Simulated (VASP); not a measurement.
# Ti2Te2Mo (P-3m1) in VASP: further runs

The runs below take Ti2Te2Mo through single point, with PBE.

Program: VASP 6.6.1. These are calculated values, not measurements. Logs are shortened: lines on timing, memory, paths and dates and some standing lists are left out, and cuts for length are marked.

**1. The cell of the first run**

Symmetry: P-3m1, No. 164, trigonal system. The conventional cell has a = 3.255 Å, b = 3.255 Å, c = 12.141 Å, α = 90.00°, β = 90.00°, γ = 120.00°. Within 3.5 Å of Ti (site symmetry 3m) lie 3 Mo at 2.68 Å and 3 Te at 2.85 Å and 6 Ti at 3.25 Å. Within 3.8 Å of Te (site symmetry 3m) lie 3 Ti at 2.85 Å and 6 Te at 3.25 Å. Mo (site symmetry -3m) has 6 Ti at 2.68 Å and 6 Mo at 3.25 Å within 3.5 Å.

**2. Single point, PBE**

INCAR reads:

```
ALGO = Normal
EDIFF = 1E-6
ENCUT = 500
GGA = PE
GGA_COMPAT = False
ISIF = 2
ISMEAR = 0
LASPH = True
LCHARG = False
LREAL = False
LWAVE = False
NBANDS = 33
NELM = 120
PREC = Accurate
SIGMA = 0.2
```

KPOINTS reads:

```
k-points
0
Gamma
  5 5 2
```

POSCAR reads:

```
Ti2Te2Mo
1.0
    3.2545535098      0.0000000000      0.0000000000
   -1.6272767549      2.8185260175      0.0000000000
    0.0000000000      0.0000000000     12.1408692580
Ti Te Mo
2 2 1
Direct
    0.3333333333      0.6666666667      0.1570317857
    0.6666666667      0.3333333333      0.8429682143
    0.6666666667      0.3333333333      0.3338350631
    0.3333333333      0.6666666667      0.6661649369
    0.0000000000      0.0000000000      0.0000000000
```

Potentials or basis: VASP PAW PBE potentials, release 64 (Ti_sv, Te, Mo_sv).

Run with:

```bash
$ cat potpaw_PBE.64/Ti_sv/POTCAR potpaw_PBE.64/Te/POTCAR potpaw_PBE.64/Mo_sv/POTCAR > POTCAR
$ mpirun -np 1 vasp_std > vasp.out
```

OUTCAR:

```text
EDIFF = 1E-6
   ENCUT = 500
   GGA = PE
   ISIF = 2
   ISMEAR = 0
   LASPH = True
   LREAL = False
   NELM = 120
   PREC = Accurate

 ion  position               nearest neighbor table
   1  0.333  0.667  0.157-   5 2.68   5 2.68   5 2.68   3 2.85   3 2.85   3 2.85
   2  0.667  0.333  0.843-   5 2.68   5 2.68   5 2.68   4 2.85   4 2.85   4 2.85
   3  0.667  0.333  0.334-   1 2.85   1 2.85   1 2.85
   4  0.333  0.667  0.666-   2 2.85   2 2.85   2 2.85
   5  0.000  0.000  0.000-   1 2.68   2 2.68   2 2.68   1 2.68   2 2.68   1 2.68

  LATTYP: Found a hexagonal cell.
 ALAT       =     3.2545535098
 C/A-ratio  =     3.7304254551

  Lattice vectors:

 A1 = (   3.2545535098,   0.0000000000,   0.0000000000)
 A2 = (  -1.6272767549,   2.8185260175,   0.0000000000)
 A3 = (   0.0000000000,   0.0000000000,  12.1408692580)

Analysis of symmetry for initial positions (statically):
=====================================================================
 Subroutine PRICEL returns:
 Original cell was already a primitive cell.

 Routine SETGRP: Setting up the symmetry group for a
 hexagonal supercell.

 Subroutine GETGRP returns: Found 12 space group operations
 (whereof 12 operations were pure point group operations)
 out of a pool of 24 trial point group operations.

The static configuration has the point symmetry D_3d.

Analysis of symmetry for dynamics (positions and initial velocities):
=====================================================================
 Subroutine PRICEL returns:
 Original cell was already a primitive cell.

 Routine SETGRP: Setting up the symmetry group for a
 hexagonal supercell.

 Subroutine GETGRP returns: Found 12 space group operations
 (whereof 12 operations were pure point group operations)
 out of a pool of 24 trial point group operations.

The dynamic configuration has the point symmetry D_3d.

 Subroutine INISYM returns: Found 12 space group operations
 (whereof 12 operations are pure point group operations),
 and found     1 'primitive' translations

----------------------------------------------------------------------------------------

                                     Primitive cell

  volume of cell :     111.3687

  direct lattice vectors                    reciprocal lattice vectors
     3.254553510  0.000000000  0.000000000     0.307261809  0.177397688  0.000000000
    -1.627276755  2.818526017  0.000000000     0.000000000  0.354795377  0.000000000
     0.000000000  0.000000000 12.140869258     0.000000000  0.000000000  0.082366425

  length of vectors
     3.254553510  3.254553510 12.140869258     0.354795377  0.354795377  0.082366425

  position of ions in fractional coordinates (direct lattice)
     0.333333333  0.666666667  0.157031786
     0.666666667  0.333333333  0.842968214
     0.666666667  0.333333333  0.333835063
     0.333333333  0.666666667  0.666164937
     0.000000000  0.000000000  0.000000000

  ion indices of the primitive-cell ions
   primitive index   ion index
                 1           1
                 2           2
                 3           3
                 4           4
                 5           5

----------------------------------------------------------------------------------------

 KPOINTS: k-points

Automatic generation of k-mesh.
 Grid dimensions read from file:
 generate k-points for:    5    5    2

 Generating k-lattice:

  Cartesian coordinates                     Fractional coordinates (reciprocal lattice)
     0.061452362  0.035479538  0.000000000     0.200000000  0.000000000  0.000000000
     0.000000000  0.070959075  0.000000000     0.000000000  0.200000000  0.000000000
     0.000000000  0.000000000  0.041183213     0.000000000  0.000000000  0.500000000

  Length of vectors
     0.070959075  0.070959075  0.041183213

  Shift w.r.t. Gamma in fractional coordinates (k-lattice)
     0.000000000  0.000000000  0.000000000

 Subroutine IBZKPT returns following result:
 ===========================================

 Found     10 irreducible k-points:

 Following reciprocal coordinates:
            Coordinates               Weight
  0.000000  0.000000  0.000000      1.000000
  0.200000 -0.000000  0.000000      6.000000
  0.400000 -0.000000  0.000000      6.000000
  0.200000  0.200000  0.000000      6.000000
  0.400000  0.200000  0.000000      6.000000
  0.000000  0.000000  0.500000      1.000000
  0.200000 -0.000000  0.500000      6.000000
  0.400000 -0.000000  0.500000      6.000000
  0.200000  0.200000  0.500000      6.000000
  0.400000  0.200000  0.500000      6.000000
   k-points           NKPTS =     10   k-points in BZ     NKDIM =     10   number of bands    NBANDS=     33
   number of dos      NEDOS =    301   number of ions     NIONS =      5
   total plane-waves  NPLWV =  51840
   dimension x,y,z NGX =    24 NGY =   24 NGZ =   90
   dimension x,y,z NGXF=    48 NGYF=   48 NGZF=  180
   ions per type =               2   2   1
   NGX,Y,Z   is equivalent  to a cutoff of  12.26, 12.26, 12.32 a.u.
   NGXF,Y,Z  is equivalent  to a cutoff of  24.52, 24.52, 24.65 a.u.
 SYSTEM =  unknown system
   PREC   = accura    normal or accurate (medium, high low for compatibility)
   ISTART =      0    job   : 0-new  1-cont  2-samecut
   ICHARG =      2    charge: 1-file 2-atom 10-const
   ISPIN  =      1    spin polarized calculation?
   LNONCOLLINEAR =      F non collinear calculations
   LSORBIT =      F    spin-orbit coupling
   LASPH  =      T    aspherical Exc in radial PAW
   ENCUT  =  500.0 eV  36.75 Ry    6.06 a.u.   5.93  5.93 22.14*2*pi/ulx,y,z
   NELM   =    120;   NELMIN=  2; NELMDL= -5     # of ELM steps
   EDIFF  = 0.1E-05   stopping-criterion for ELM
   LREAL  =      F    real-space projection
   EDIFFG = 0.1E-04   stopping-criterion for IOM
   NSW    =      0    number of steps for IOM
   IBRION =     -1    ionic relax: 0-MD 1-quasi-New 2-CG
   NFREE  =      0    steps in history (QN), initial steepest desc. (CG)
   ISIF   =      2    stress and relaxation
   ISYM   =      2    0-nonsym 1-usesym 2-fastsym
   POTIM  = 0.5000    time-step for ionic-motion
   TEBEG  =    0.0;   TEEND  =   0.0 temperature during run
   PSTRESS=    0.0 pullay stress
   NELECT =      50.0000    total number of electrons
   NUPDOWN=      -1.0000    fix difference up-down
   EMIN   =  10.00;   EMAX   =-10.00  energy-range for DOS
   EFERMI =   0.00;   METHOD = LEGACY
   ISMEAR =     0;   SIGMA  =   0.20  broadening in eV -4-tet -1-fermi 0-gaus
   EFERMI_NEDOS =   21; number of points for ismear=-14 and -15
   IALGO  =     38    algorithm
   IMIX   =      4    mixing-type and parameters
     AMIX     =   0.40;   BMIX     =  1.00
     AMIX_MAG =   1.60;   BMIX_MAG =  1.00
  volume/ion in A,a.u.               =      22.27       150.31
  Fermi-wavevector in a.u.,A,eV,Ry     =   1.253556  2.368877 21.380232  1.571403
  Thomas-Fermi vector in A             =   2.387403
   LORBIT       =      0    0 simple, 1 ext, 2 COOP (PROOUT), +10 PAW based schemes
   GGA     = PE    functional components
   LHFCALC =     F    Hartree Fock is set to
   AEXX    =    0.0000 exact exchange contribution
   IVDW    =     0    specifies the selected vdW correction
   LEPSILON=     F    determine dielectric tensor
   LRPA    =     F    only Hartree local field effects (RPA)
 non-spin polarized calculation
 Gauss-broadening in eV      SIGMA  =   0.20
  energy-cutoff  :      500.00
  volume of cell :      111.37
 maximum number of plane-waves:      2860
 NGX is ok and might be reduce to    24

 number of electron      49.9999992 magnetization

 Free energy of the ion-electron system (eV)
  ---------------------------------------------------
  ext. energy  EPLUGINS =         0.00000000
  ---------------------------------------------------
  free energy    TOTEN  =       -33.89210170 eV

  energy without entropy =      -33.80278922  energy(sigma->0) =      -33.84744546

 E-fermi :   8.1389     XC(G=0): -10.6528

 val. band max:        8.1347989317   @ k =   0.2000   0.2000   0.0000
 cond. band min:       8.1969072502   @ k =   0.4000   0.2000   0.5000
 fundamental gap:      0.0621083185
 Fermi energy:         8.1388878888

 k-point     1 :       0.0000    0.0000    0.0000
  band No.  band energies     occupation
      1     -52.0663      2.00000
      2     -48.6497      2.00000
      3     -48.6439      2.00000
      4     -26.2829      2.00000
      5     -26.0603      2.00000
      6     -26.0603      2.00000
[... 25 lines left out ...]
     32      10.7270      0.00000
     33      10.7270      0.00000

 k-point     2 :       0.2000   -0.0000    0.0000
  band No.  band energies     occupation
      1     -52.0560      2.00000
      2     -48.6424      2.00000
      3     -48.6385      2.00000
      4     -26.2663      2.00000
      5     -26.1785      2.00000
      6     -26.0890      2.00000
[... 25 lines left out ...]
     32      10.2513      0.00000
     33      10.9354      0.00000

 k-point     3 :       0.4000   -0.0000    0.0000
  band No.  band energies     occupation
      1     -52.0393      2.00000
      2     -48.6307      2.00000
      3     -48.6295      2.00000
      4     -26.3563      2.00000
      5     -26.2448      2.00000
      6     -26.1348      2.00000
[... 25 lines left out ...]
     32      10.6826      0.00000
     33      10.7381      0.00000

 k-point     4 :       0.2000    0.2000    0.0000
  band No.  band energies     occupation
      1     -52.0425      2.00000
      2     -48.6328      2.00000
      3     -48.6314      2.00000
      4     -26.2943      2.00000
      5     -26.2470      2.00000
      6     -26.1583      2.00000
[... 25 lines left out ...]
     32      10.5119      0.00000
     33      10.8186      0.00000

 k-point     5 :       0.4000    0.2000    0.0000
  band No.  band energies     occupation
      1     -52.0341      2.00000
      2     -48.6271      2.00000
      3     -48.6267      2.00000
      4     -26.3491      2.00000
      5     -26.2358      2.00000
      6     -26.2153      2.00000
[... 25 lines left out ...]
     32      10.7910      0.00000
     33      11.0258      0.00000

 k-point     6 :       0.0000    0.0000    0.5000
  band No.  band energies     occupation
      1     -52.0663      2.00000
      2     -48.6498      2.00000
      3     -48.6439      2.00000
      4     -26.2829      2.00000
      5     -26.0603      2.00000
      6     -26.0603      2.00000
[... 25 lines left out ...]
     32      10.7487      0.00000
     33      10.7487      0.00000

 k-point     7 :       0.2000   -0.0000    0.5000
  band No.  band energies     occupation
      1     -52.0560      2.00000
      2     -48.6424      2.00000
      3     -48.6385      2.00000
      4     -26.2663      2.00000
      5     -26.1785      2.00000
      6     -26.0890      2.00000
[... 25 lines left out ...]
     32      10.2828      0.00000
     33      10.9371      0.00000

 k-point     8 :       0.4000   -0.0000    0.5000
  band No.  band energies     occupation
      1     -52.0393      2.00000
      2     -48.6307      2.00000
      3     -48.6295      2.00000
      4     -26.3563      2.00000
      5     -26.2448      2.00000
      6     -26.1348      2.00000
[... 25 lines left out ...]
     32      10.6817      0.00000
     33      10.9712      0.00000

 k-point     9 :       0.2000    0.2000    0.5000
  band No.  band energies     occupation
      1     -52.0425      2.00000
      2     -48.6328      2.00000
      3     -48.6314      2.00000
      4     -26.2943      2.00000
      5     -26.2470      2.00000
      6     -26.1583      2.00000
[... 25 lines left out ...]
     32      10.5385      0.00000
     33      10.9143      0.00000

 k-point    10 :       0.4000    0.2000    0.5000
  band No.  band energies     occupation
      1     -52.0341      2.00000
      2     -48.6271      2.00000
      3     -48.6267      2.00000
      4     -26.3491      2.00000
      5     -26.2358      2.00000
      6     -26.2153      2.00000
[... 25 lines left out ...]
     32      10.8212      0.00000
     33      10.8269      0.00000

------------------------ aborting loop because EDIFF is reached ----------------------------------------

  FORCE on cell =-STRESS in cart. coord.  units (eV):
  Direction    XX          YY          ZZ          XY          YZ          ZX
  --------------------------------------------------------------------------------------
  -------------------------------------------------------------------------------------
  Total        0.1623691      0.1623691      0.2758902      0.0000000      0.0000000      0.0000000
  in kB        2.3358807      2.3358807      3.9690226      0.0000000      0.0000000      0.0000000
  external PRESSURE =       2.8802613 kB  Pullay stress =       0.0000000 kB

 VOLUME and BASIS-vectors are now :
 -----------------------------------------------------------------------------
  energy-cutoff  :      500.00
  volume of cell :      111.37
      direct lattice vectors                 reciprocal lattice vectors
     3.254553510  0.000000000  0.000000000     0.307261809  0.177397688  0.000000000
    -1.627276755  2.818526017  0.000000000     0.000000000  0.354795377  0.000000000
     0.000000000  0.000000000 12.140869258     0.000000000  0.000000000  0.082366425

 POSITION                                       TOTAL-FORCE (eV/Angst)
 -----------------------------------------------------------------------------------
     -0.00000      1.87902      1.90650        -0.000000      0.000000     -0.013439
      1.62728      0.93951     10.23437         0.000000     -0.000000      0.013439
      1.62728      0.93951      4.05305         0.000000      0.000000      0.005147
     -0.00000      1.87902      8.08782        -0.000000      0.000000     -0.005147
      0.00000      0.00000      0.00000         0.000000      0.000000      0.000000
 -----------------------------------------------------------------------------------
    total drift:                                0.000000      0.000000      0.000000

  FREE ENERGIE OF THE ION-ELECTRON SYSTEM (eV)
  ---------------------------------------------------
  free  energy   TOTEN  =       -33.8921017020 eV

  energy  without entropy=      -33.8027892222  energy(sigma->0) =      -33.84744546
```

It took 1.7 min on 1 thread of Intel Xeon (Emerald Rapids), shared host; peak memory 0.23 GiB.

Results:

| Quantity | Value |
| --- | --- |
| Free energy | -33.8921 eV |
| Pressure | 0.3 GPa |
| Largest force | 0.013 eV/Å |
| Band gap on the k mesh | zero (bands 25 and 26 overlap by 0.51 eV) |

Forces on the atoms (eV/Å):
```
Ti   0.000  0.000 -0.013
Ti   0.000  0.000  0.013
Te   0.000  0.000  0.005
Te   0.000  0.000 -0.005
Mo   0.000  0.000  0.000
```

Caveat: the k points lie up to 0.45 Å⁻¹ apart, too coarse for converged energies and pressures of a metal; spin-orbit coupling is left out, which moves the levels of the heavy elements; this functional lacks dispersion, which binds layers or chains, so the pressure and a relaxed spacing across them are unreliable.

[end of part 1 of 2]

The gap in the log of VASP goes by the Fermi energy; the results here count the filled bands.